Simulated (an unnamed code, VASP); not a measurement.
**Two plane-wave programs on FeO**

The input INCAR:

```
SYSTEM = FeO
PREC = Accurate
ENCUT = 700
EDIFF = 1E-6
ISMEAR = -1
SIGMA = 0.1
LREAL = .FALSE.
LASPH = .TRUE.
NELM = 120
ALGO = Normal
ISIF = 2
LWAVE = .FALSE.
LCHARG = .TRUE.
GGA = CA
LELF = .TRUE.
LVHAR = .TRUE.
NBANDS = 18
GGA_COMPAT = .FALSE.
```

KPOINTS

```
Automatic mesh
0
G
  8 8 8
  0 0 0
```

Contents of POSCAR:

```
FeO
1.0
    0.0000000000      1.9822290000      1.9822290000
    1.9822290000      0.0000000000      1.9822290000
    1.9822290000      1.9822290000      0.0000000000
Fe O
1 1
Direct
    0.0000000000      0.0000000000      0.0000000000
    0.5000000000      0.5000000000      0.5000000000
```

Input for the unnamed code:

```yaml
crystal:
  lattice:
    - [0.0, 1.982229, 1.982229]
    - [1.982229, 0.0, 1.982229]
    - [1.982229, 1.982229, 0.0]
  atoms:
    - { symbol: Fe, position: [0.0, 0.0, 0.0] }
    - { symbol: O, position: [0.5, 0.5, 0.5] }
  symmetry: { tolerance: 0.0003 }
kpoints:
  mp_grid: { grid: [8, 8, 8], shift: [0, 0, 0] }
magnetization:
  spin_polarized: false
scf:
  occupations: { method: fermi_dirac }
  eigensolver: { kind: davidson }
hamiltonian:
  pseudopotentials: { kind: paw }
  xc: lda
basis:
  ecutwfc: 420
output:
  forces: true
  stress: true
  eigenvalues: true
accuracy: high
```

Alike in both runs: task single point; functional LDA; k mesh 8 × 8 × 8; no spin polarisation.

```csv
,VASP,unnamed code
version,VASP 6.6.1,unnamed code
potentials or method,"VASP PAW LDA potentials, release 64 (Fe_sv, O), cutoff 700 eV",PAW plane waves
occupations,"fermi-dirac, width 0.1 eV",fermi-dirac
valence electrons in the cell,22,22
```

The unnamed code gave:

```
gap on the k mesh at the Fermi level (eV) : none
pressure (GPa)                            : 5.3
```

Problem. Estimate VASP's values.

Solution. gap on the k mesh at the Fermi level (eV): none; pressure (GPa): 4.4.

LDA's correlation is that of Perdew and Zunger in VASP and of Perdew and Wang (1992) in the unnamed code. A gap of «none» marks a metal or a gap that the smearing closes.
